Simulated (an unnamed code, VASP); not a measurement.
**CdPtC2N2 in VASP and in the unnamed code**

```xyz
6
Lattice="4.4510 0.1959 0.4123 1.9277 5.6833 0.7768 1.6599 3.5015 4.8204" Properties=species:S:1:pos:R:3 pbc="T T T"
Cd    0.0000    0.0000    0.0000
Pt    4.0193    4.6903    3.0048
C     4.2702    2.0277    1.4588
C     3.7684    7.3530    4.5507
N     4.1820    3.0276    2.0503
N     3.8565    6.3531    3.9593
```

Alike in both runs: functional PBE; k mesh 4 × 4 × 2; occupations gaussian, width 0.1 eV; no spin polarisation.

The unnamed code relaxed the structure, and its values are those at the end. VASP's run is a single point on that final structure, the one shown.

|  | VASP | unnamed code |
| --- | --- | --- |
| version | VASP 6.6.1 | unnamed code |
| potentials or method | VASP PAW PBE potentials, release 64 (Cd, Pt, C, N) | scalar-relativistic, plane waves, PAW |
| plane-wave cutoff (eV) | 520 | 420 |
| valence electrons in the cell | 40 | 56 |

```tsv
	VASP	unnamed code	unnamed code less VASP
gap on the k mesh at the Fermi level (eV)	0.82	0.81	-0.009
least direct gap on the mesh (eV)	0.83	0.82	-0.011
pressure (GPa)	0.6	0.0	-0.57
rms of the force components (eV/Å)	0.165	0.009	-0.1562
```

One of these differences is far larger than is usual between the two programs; its cause wasn't traced. VASP's potentials hold 40 valence electrons a cell and the unnamed code's 56, so a difference there can come from the potentials and not from the codes.

The k mesh is coarse, so the values compare programs but aren't converged. Neither program's run includes spin-orbit coupling. Noted on VASP's run: the standard files for N, O and F lose accuracy on very short bonds.

Run times:

- unnamed code: 93 s of wall time on 1 thread of an Intel Xeon Platinum 8488C (Sapphire Rapids), started by `dft run input.yaml --threads 1 --pin off --max-ram 2560MiB --backend cpu --events-out ev --progress --plain --runs-dir out`.

Each time is that of a single run on a host shared with other jobs, which can slow it. The unnamed code's time covers its whole relaxation, of 23 steps. The unnamed code was a development build. These times show the scale of the cost.
